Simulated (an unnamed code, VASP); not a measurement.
**Sn: VASP beside the unnamed code**

The input INCAR:

```
SYSTEM = Sn
ALGO = Normal
EDIFF = 1E-6
EDIFFG = -0.01
ENCUT = 600
GGA = PE
IBRION = 2
ISIF = 3
ISMEAR = 0
LASPH = .True.
LCHARG = .False.
LREAL = .False.
LWAVE = .False.
NELM = 100
NSW = 100
PREC = Accurate
SIGMA = 0.1
```

File KPOINTS:

```
k-points
0
Gamma
  20 20 12
  0 0 0
```

POSCAR

```
Sn
1.0
    1.5581928916     -2.9091580841      0.0000000000
    1.5581928916      2.9091580841      0.0000000000
    0.0000000000      0.0000000000      4.5430687889
Sn
1
Direct
    0.0000000000      0.0000000000      0.0000000000
```

Input for the unnamed code:

```yaml
crystal:
  lattice:
    - [1.5581928916, -2.9091580841, 0.0]
    - [1.5581928916, 2.9091580841, 0.0]
    - [0.0, 0.0, 4.5430687889]
  atoms:
    - { symbol: Sn, position: [0.0, 0.0, 0.0] }
basis:
  ecutwfc: 420
kpoints:
  mp_grid: { grid: [20, 20, 12] }
hamiltonian:
  xc: pbe
scf:
  occupations: { method: gaussian, width: 0.1 }
output:
  forces: true
  stress: true
  eigenvalues: true
relax:
  adjacent_minimum: "off"
  f_tol: 0.01
  max_steps: 80
  cell: { stress_tol: 0.05 }
```

Alike in both runs: task relaxation of cell and atoms; functional PBE; k mesh 20 × 20 × 12; occupations gaussian, width 0.1 eV; no spin polarisation.

|  | VASP | unnamed code |
| --- | --- | --- |
| version | VASP 6.6.1 | unnamed code |
| potentials or method | VASP PAW PBE potentials, release 64 (Sn_d), cutoff 600 eV | scalar-relativistic, plane waves, PAW |
| valence electrons in the cell | 14 | 14 |

|  | VASP | unnamed code | unnamed code less VASP |
| --- | --- | --- | --- |
| gap on the k mesh at the Fermi level, each at its own relaxed structure (eV) | none | none | - |
| relaxed volume (Å³/atom) | 28.45 | 28.45 | +0.003 |
| relaxed cell length with the largest relative difference (Å) | 3.270 | 3.272 | +0.0017 |

A gap of «none» marks a metal or a gap that the smearing closes.

Noted on VASP's run: the volume moved by over 15 %.
